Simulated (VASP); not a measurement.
Write the native input for VASP 6.6.1 that does the following.

```
Task                   : single point
Functional             : PBEsol
Potentials or basis    : VASP PAW PBE potentials, release 64 (Li_sv, Se)
Cutoff                 : 750 eV
k mesh                 : 4 × 6 × 4
Occupations            : gaussian, width 0.1 eV
Spin                   : no spin polarisation
Dipole correction      : no
Further INCAR settings : ALGO = Normal; EDIFF = 1e-06; NBANDS = 21
```

The structure of Li2Se lies in POSCAR:

```
Li2Se
1.0
    5.1115919586      0.0000000000      0.0000000000
    0.0000000000      3.9262534845      0.0000000000
    0.0000000000      0.0000000000      7.2700469307
Li Se
4 2
Direct
    0.7500000000      0.5000000000      0.6029250000
    0.2500000000      0.5000000000      0.3970750000
    0.7500000000      0.0000000000      0.9282820000
    0.2500000000      0.0000000000      0.0717180000
    0.2500000000      0.5000000000      0.7813460000
    0.7500000000      0.5000000000      0.2186540000
```

This cell differs from its parent crystal: Cs replaced by Li, lengths x 0.771, strained.

The input as run:

INCAR

```
PREC = Accurate ; ENCUT = 750
EDIFF = 1E-6 ; ISMEAR = 0
SIGMA = 0.1 ; LREAL = False
LASPH = True ; NELM = 120
ALGO = Normal ; ISIF = 2
LWAVE = False ; LCHARG = False
GGA = PS ; NBANDS = 21
GGA_COMPAT = False
```

KPOINTS

```
regular mesh
0
Gamma
  4 6 4
```

Potentials or basis: VASP PAW PBE potentials, release 64 (Li_sv, Se).

Run with:

```console
$ cat potpaw_PBE.64/Li_sv/POTCAR potpaw_PBE.64/Se/POTCAR > POTCAR
$ mpirun -np 1 vasp_std > vasp.out
```

Results of the run:

- Pressure: -5.7 GPa
- Largest force: 0.431 eV/Å
- Band gap on the k mesh: 0.18 eV

Caveat: the cell differs from its parent crystal (Cs replaced by Li, lengths x 0.771, strained); the cell stands under tension; the PAW data sets were made with another functional, which shifts forces and pressure a little.

It took 2.2 min on 1 thread of Intel(R) Xeon(R) Platinum 8488C (Sapphire Rapids), with other jobs on the host, peak memory 0.42 GiB.
